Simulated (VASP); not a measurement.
# Ga2SbP3 (R-3m) in VASP: a series of runs

Ga2SbP3 is run at these levels: r2SCAN+rVV10; tasks: single point.

Everything below comes from runs of VASP 6.6.1. Logs are shortened: lines on timing, memory, paths and dates and some standing lists are left out, and cuts for length are marked.

**1. The cell of the first run**

The structure is trigonal, space group R-3m (No. 166). The conventional cell has a = 5.081 Å, b = 5.081 Å, c = 15.556 Å, α = 90.00°, β = 90.00°, γ = 120.00°. Within 4.0 Å of Ga (site symmetry 3m) lie 9 P at 2.96 to 3.95 Å and 4 Ga at 3.05 to 3.63 Å and 3 Sb at 3.12 Å. Sb (site symmetry -3m) has 6 P at 2.98 Å and 6 Ga at 3.12 Å within 3.9 Å. Within 3.4 Å of P (site symmetry 2/m) lie 4 P at 2.54 Å and 4 Ga at 2.96 Å and 2 Sb at 2.98 Å.

**2. Single point, r2SCAN+rVV10**

File POSCAR:

```
Ga2SbP3
1.0
    2.5407128373      1.4668812388      5.1853760662
   -2.5407128373      1.4668812388      5.1853760662
    0.0000000000     -2.9337624829      5.1853760647
Ga Sb P
2 1 3
Direct
    0.5979176598      0.5979176598      0.5979176598
    0.4020823402      0.4020823402      0.4020823402
    0.0000000000      0.0000000000      0.0000000000
    0.0000000000      0.5000000000      0.0000000000
    0.5000000000      0.0000000000      0.0000000000
    0.0000000000      0.0000000000      0.5000000000
```

File INCAR.step1:

```
SYSTEM = Ga2SbP3
  PREC = Accurate
  ENCUT = 550
  ISMEAR = -1
  SIGMA = 0.03
  LREAL = .False.
  LASPH = .True.
  NELM = 120
  NBANDS = 32
  GGA = PE
  ALGO = Normal
  EDIFF = 1E-5
  LWAVE = .True.
  LCHARG = .False.
  GGA_COMPAT = .False.
```

File INCAR.step2:

```
SYSTEM = Ga2SbP3
  PREC = Accurate
  ENCUT = 550
  EDIFF = 1E-6
  ISMEAR = -1
  SIGMA = 0.03
  LREAL = .False.
  LASPH = .True.
  NELM = 120
  ALGO = Normal
  ISIF = 2
  LWAVE = .False.
  LCHARG = .False.
  METAGGA = R2SCAN
  LMIXTAU = .True.
  LUSE_VDW = .True.
  IVDW_NL = 2
  BPARAM = 11.95
  CPARAM = 0.0093
  NBANDS = 32
  ISTART = 1
  GGA_COMPAT = .False.
```

File KPOINTS:

```
Automatic mesh
0
Gamma
  6 6 6
  0 0 0
```

Potentials or basis: VASP PAW PBE potentials, release 64 (Ga_d, Sb, P).

Launch:

```
$ cat potpaw_PBE.64/Ga_d/POTCAR potpaw_PBE.64/Sb/POTCAR potpaw_PBE.64/P/POTCAR > POTCAR
$ cp INCAR.step1 INCAR
$ mpirun -np 1 vasp_std > vasp.out
$ cp INCAR.step2 INCAR
$ mpirun -np 1 vasp_std > vasp.out
```

OUTCAR:

```text
SYSTEM = Ga2SbP3
   PREC = Accurate
   ENCUT = 550
   EDIFF = 1E-6
   ISMEAR = -1
   LREAL = .False.
   LASPH = .True.
   NELM = 120
   ISIF = 2
   METAGGA = R2SCAN
   IVDW_NL = 2
   BPARAM = 11.95
   ISTART = 1

 ion  position               nearest neighbor table
   1  0.598  0.598  0.598-   3 3.12   3 3.12   3 3.12
   2  0.402  0.402  0.402-   3 3.12   3 3.12   3 3.12
   3  0.000  0.000  0.000-   4 2.98   5 2.98   4 2.98   5 2.98   6 2.98   6 2.98   2 3.12   1 3.12
                             2 3.12   1 3.12   2 3.12   1 3.12
   4  0.000  0.500  0.000-   5 2.54   5 2.54   6 2.54   6 2.54   3 2.98   3 2.98
   5  0.500  0.000  0.000-   4 2.54   4 2.54   6 2.54   6 2.54   3 2.98   3 2.98
   6  0.000  0.000  0.500-   4 2.54   5 2.54   4 2.54   5 2.54   3 2.98   3 2.98

  LATTYP: Found a trigonal (rhomboedric) cell.
 ALAT       =     5.9577753598
 COS(alpha) =     0.6362752018

  Lattice vectors:

 A1 = (   2.5407128373,   1.4668812388,   5.1853760662)
 A2 = (  -2.5407128373,   1.4668812388,   5.1853760662)
 A3 = (   0.0000000000,  -2.9337624829,   5.1853760647)

Analysis of symmetry for initial positions (statically):
=====================================================================
 Subroutine PRICEL returns:
 Original cell was already a primitive cell.

 Routine SETGRP: Setting up the symmetry group for a
 trigonal (rhombohedral) supercell.

 Subroutine GETGRP returns: Found 12 space group operations
 (whereof 12 operations were pure point group operations)
 out of a pool of 12 trial point group operations.

The static configuration has the point symmetry D_3d.

Analysis of symmetry for dynamics (positions and initial velocities):
=====================================================================
 Subroutine PRICEL returns:
 Original cell was already a primitive cell.

 Routine SETGRP: Setting up the symmetry group for a
 trigonal (rhombohedral) supercell.

 Subroutine GETGRP returns: Found 12 space group operations
 (whereof 12 operations were pure point group operations)
 out of a pool of 12 trial point group operations.

The dynamic configuration has the point symmetry D_3d.

 Subroutine INISYM returns: Found 12 space group operations
 (whereof 12 operations are pure point group operations),
 and found     1 'primitive' translations

----------------------------------------------------------------------------------------

[... 103 lines left out ...]
   NSW    =      0    number of steps for IOM
   IBRION =     -1    ionic relax: 0-MD 1-quasi-New 2-CG
   NFREE  =      0    steps in history (QN), initial steepest desc. (CG)
   ISIF   =      2    stress and relaxation
   ISYM   =      2    0-nonsym 1-usesym 2-fastsym
   POTIM  = 0.5000    time-step for ionic-motion
   TEBEG  =    0.0;   TEEND  =   0.0 temperature during run
   PSTRESS=    0.0 pullay stress
   NELECT =      46.0000    total number of electrons
   NUPDOWN=      -1.0000    fix difference up-down
   EMIN   =  10.00;   EMAX   =-10.00  energy-range for DOS
   EFERMI =   0.00;   METHOD = LEGACY
   ISMEAR =    -1;   SIGMA  =   0.03  broadening in eV -4-tet -1-fermi 0-gaus
   EFERMI_NEDOS =   21; number of points for ismear=-14 and -15
   IALGO  =     38    algorithm
   IMIX   =      4    mixing-type and parameters
     AMIX     =   0.40;   BMIX     =  1.00
     AMIX_MAG =   1.60;   BMIX_MAG =  1.00
  volume/ion in A,a.u.               =      19.33       130.41
  Fermi-wavevector in a.u.,A,eV,Ry     =   1.202911  2.273172 19.687554  1.446994
  Thomas-Fermi vector in A             =   2.338679
   LORBIT       =      0    0 simple, 1 ext, 2 COOP (PROOUT), +10 PAW based schemes
   METAGGA = R2SCAN    functional components
   LHFCALC =     F    Hartree Fock is set to
   AEXX    =    0.0000 exact exchange contribution
   IVDW_NL    =     2    kernel type
   BPARAM     =11.9500
   IVDW    =     0    specifies the selected vdW correction
   LEPSILON=     F    determine dielectric tensor
   LRPA    =     F    only Hartree local field effects (RPA)
 non-spin polarized calculation
  energy-cutoff  :      550.00
  volume of cell :      115.95
 maximum number of plane-waves:      3415
 NGX is ok and might be reduce to    48

 number of electron      45.9999999 magnetization

 Free energy of the ion-electron system (eV)
  ---------------------------------------------------
  ext. energy  EPLUGINS =         0.00000000
  ---------------------------------------------------
  free energy    TOTEN  =       -71.32330652 eV

  energy without entropy =      -71.31890477  energy(sigma->0) =      -71.32110564

 E-fermi :   7.1706     XC(G=0): -11.3459

 val. band max:        7.0327906337   @ k =  -0.3333   0.3333   0.0000
 cond. band min:       7.1804605720   @ k =   0.0000   0.0000   0.0000
 fundamental gap:      0.1476699382
 Fermi energy:         7.1706016755

 k-point     1 :       0.0000    0.0000    0.0000
  band No.  band energies     occupation
      1      -8.3550      2.00000
      2      -8.3402      2.00000
      3      -8.3402      2.00000
      4      -8.3234      2.00000
      5      -8.3234      2.00000
      6      -8.2994      2.00000
[... 829 lines left out ...]
     31      11.9741      0.00000
     32      12.1982      0.00000

 [... further k-points ...]

------------------------ aborting loop because EDIFF is reached ----------------------------------------

  FORCE on cell =-STRESS in cart. coord.  units (eV):
  Direction    XX          YY          ZZ          XY          YZ          ZX
  --------------------------------------------------------------------------------------
  -------------------------------------------------------------------------------------
  Total        0.0076948      0.0076948      0.0059817      0.0000000      0.0000000      0.0000000
  in kB        0.1063221      0.1063221      0.0826515      0.0000000      0.0000000      0.0000000
  external PRESSURE =       0.0984319 kB  Pullay stress =       0.0000000 kB

 VOLUME and BASIS-vectors are now :
 -----------------------------------------------------------------------------
  energy-cutoff  :      550.00
  volume of cell :      115.95
      direct lattice vectors                 reciprocal lattice vectors
     2.540712837  1.466881239  5.185376066     0.196795164  0.113619741  0.064283348
    -2.540712837  1.466881239  5.185376066    -0.196795164  0.113619741  0.064283348
     0.000000000 -2.933762483  5.185376065     0.000000000 -0.227239482  0.064283348

 POSITION                                       TOTAL-FORCE (eV/Angst)
 -----------------------------------------------------------------------------------
      0.00000     -0.00000      9.30128        -0.000000     -0.000000      0.002342
      0.00000     -0.00000      6.25484        -0.000000      0.000000     -0.002342
      0.00000      0.00000      0.00000        -0.000000      0.000000     -0.000000
     -1.27036      0.73344      2.59269         0.000000      0.000000      0.000000
      1.27036      0.73344      2.59269        -0.000000      0.000000     -0.000000
      0.00000     -1.46688      2.59269        -0.000000      0.000000      0.000000
 -----------------------------------------------------------------------------------
    total drift:                               -0.000000     -0.000000      0.000000

  FREE ENERGIE OF THE ION-ELECTRON SYSTEM (eV)
  ---------------------------------------------------
  free  energy   TOTEN  =       -71.3233065191 eV

  energy  without entropy=      -71.3189047659  energy(sigma->0) =      -71.32110564
```

OUTCAR.step1:

```text
SYSTEM = Ga2SbP3
   PREC = Accurate
   ENCUT = 550
   ISMEAR = -1
   LREAL = .False.
   LASPH = .True.
[... 1078 lines left out ...]
     -1.27036      0.73344      2.59269        -0.000000     -0.000000      0.000000
      1.27036      0.73344      2.59269         0.000000     -0.000000      0.000000
      0.00000     -1.46688      2.59269         0.000000     -0.000000      0.000000
 -----------------------------------------------------------------------------------
    total drift:                               -0.000000     -0.000000      0.000000

  FREE ENERGIE OF THE ION-ELECTRON SYSTEM (eV)
  ---------------------------------------------------
  free  energy   TOTEN  =       -23.9496745167 eV

  energy  without entropy=      -23.9454338392  energy(sigma->0) =      -23.94755418
```

Run time: 17 min. Hardware: 1 thread of Oxide Virtual Turin-like, shared host; peak memory 0.78 GiB.

What came out:

```yaml
Free_energy: -71.3233 eV
Pressure: 0.0 GPa
Band_gap_on_the_k_mesh: zero (bands 23 and 24 overlap by 1.96 eV)
```

Forces on the atoms (eV/Å):
```
Ga   0.000  0.000  0.002
Ga   0.000  0.000 -0.002
Sb   0.000  0.000  0.000
P    0.000  0.000  0.000
P    0.000  0.000  0.000
P    0.000  0.000  0.000
```

Levels at points of the mesh, in eV from the Fermi level:
```csv
k point,band 20,band 21,band 22,band 23,band 24,band 25,band 26,band 27
"(0.00, 0.00, 0.00)",-2.80,-2.80,-1.89,-0.48,0.01,0.01,2.30,2.30
"(0.50, 0.00, 0.00)",-2.25,-1.55,-1.33,-1.16,-0.85,2.11,2.55,3.35
"(0.50, 0.50, 0.00)",-2.08,-1.58,-1.17,-1.02,-0.97,-0.22,0.80,2.65
"(0.50, 0.50, 0.50)",-1.78,-1.78,-1.61,-1.32,-0.77,-0.77,2.21,2.83
```

Caveat: the PAW data sets were made with another functional, which shifts forces and pressure a little; spin-orbit coupling is left out, which moves the levels of the heavy elements.

**3. Single point, r2SCAN+rVV10**

POSCAR is that of step 2.

File INCAR.step1:

```
SYSTEM = Ga2SbP3
ALGO     = Normal         ! electronic algorithm
EDIFF    = 1E-5           ! SCF threshold, eV
ENCUT    = 550            ! plane-wave cutoff, eV
GGA      = PE             ! functional
GGA_COMPAT= .False.      
ISMEAR   = -1             ! smearing method
LASPH    = .True.         ! aspherical terms in the spheres
LCHARG   = .False.        ! write CHGCAR
LREAL    = .False.        ! projectors in reciprocal space
LWAVE    = .True.         ! write WAVECAR
NBANDS   = 32             ! bands
NELM     = 120            ! most SCF steps
PREC     = Accurate       ! precision mode
SIGMA    = 0.03           ! smearing width, eV
```

File INCAR.step2:

```
SYSTEM = Ga2SbP3
ALGO     = Normal         ! electronic algorithm
BPARAM   = 11.95        
CPARAM   = 0.0093       
EDIFF    = 1E-6           ! SCF threshold, eV
ENCUT    = 550            ! plane-wave cutoff, eV
GGA_COMPAT= .False.      
ISIF     = 2              ! what is computed and relaxed
ISMEAR   = -1             ! smearing method
ISTART   = 1            
IVDW_NL  = 2            
LASPH    = .True.         ! aspherical terms in the spheres
LCHARG   = .False.        ! write CHGCAR
LMIXTAU  = .True.       
LREAL    = .False.        ! projectors in reciprocal space
LUSE_VDW = .True.       
LWAVE    = .False.        ! write WAVECAR
METAGGA  = R2SCAN         ! meta-GGA
NBANDS   = 32             ! bands
NELM     = 120            ! most SCF steps
PREC     = Accurate       ! precision mode
SIGMA    = 0.03           ! smearing width, eV
```

File KPOINTS:

```
k-points
0
Gamma
  8 8 8
  0 0 0
```

Potentials or basis: VASP PAW PBE potentials, release 64 (Ga_d, Sb, P).

Launch:

```
$ cat potpaw_PBE.64/Ga_d/POTCAR potpaw_PBE.64/Sb/POTCAR potpaw_PBE.64/P/POTCAR > POTCAR
$ cp INCAR.step1 INCAR
$ mpirun -np 1 vasp_std > vasp.out
$ cp INCAR.step2 INCAR
$ mpirun -np 1 vasp_std > vasp.out
```

Run time: 36 min. Hardware: 1 thread of Oxide Virtual Turin-like, shared host; peak memory 0.86 GiB.

It converged, with:

| Property | Result |
| --- | --- |
| Free energy | -71.2345 eV |
| Pressure | 0.1 GPa |
| Largest force | 0.226 eV/Å |
| Band gap on the k mesh | zero (bands 23 and 24 overlap by 2.01 eV) |

Forces in eV/Å, atoms in the order of the input:
```
Ga   0.000  0.000  0.226
Ga   0.000  0.000 -0.226
Sb   0.000  0.000  0.000
P    0.000  0.000  0.000
P    0.000  0.000  0.000
P    0.000  0.000  0.000
```

Stress tensor (GPa, compression positive):
```
-0.94  0.00  0.00
 0.00 -0.94  0.00
 0.00  0.00  2.14
```

Levels at points of the mesh, in eV from the Fermi level:
```
           k point  band 20  band 21  band 22  band 23  band 24  band 25  band 26  band 27
(0.00, 0.00, 0.00)    -2.86    -2.86    -1.95    -0.56    -0.04    -0.04     2.22     2.22
(0.50, 0.00, 0.00)    -2.34    -1.68    -1.48    -1.32    -1.01     1.99     2.46     3.26
(0.50, 0.50, 0.00)    -2.13    -1.70    -1.32    -1.17    -1.09    -0.33     0.72     2.58
(0.50, 0.50, 0.50)    -1.81    -1.81    -1.71    -1.38    -0.88    -0.88     2.16     2.76
```

Caveat: the PAW data sets were made with another functional, which shifts forces and pressure a little; spin-orbit coupling is left out, which moves the levels of the heavy elements.

The gap in the log of VASP goes by the Fermi energy; the results here count the filled bands.